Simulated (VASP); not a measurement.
Ge2Te2Pt (an interface model), 5 atoms in the cell. The cell holds layers of an interface, 5 atoms: a = 3.992 Å, b = 3.992 Å, c = 21.660 Å, α = 90.00°, β = 90.00°, γ = 120.00°. 

* Program: VASP 6.6.1
* Task: single point
* Functional: PBE
* Dispersion: D4
* Potentials or basis: VASP PAW PBE potentials, release 64 (Te, Pt, Ge_d)
* Cutoff: 410 eV
* k mesh: 12 × 12 × 1
* Occupations: gaussian, width 0.04 eV
* Spin: no spin polarisation
* Dipole correction: yes
* Further INCAR settings: ALGO = Normal; EDIFF = 1e-06; NBANDS = 33; NELMDL = -8

Potentials or basis: VASP PAW PBE potentials, release 64 (Te, Pt, Ge_d).

Command:

```console
$ cat potpaw_PBE.64/Te/POTCAR potpaw_PBE.64/Pt/POTCAR potpaw_PBE.64/Ge_d/POTCAR > POTCAR
$ mpirun -np 1 vasp_std > vasp.out
```

Hardware: 1 thread of Intel Xeon 8481C, with other jobs on the host.

Q: How long does it take, and how much memory?

A: Run time: 5.8 min on 1 thread of Intel Xeon 8481C, on a shared host, peak memory 0.41 GiB. Counts: scf iterations 29, k points 19.
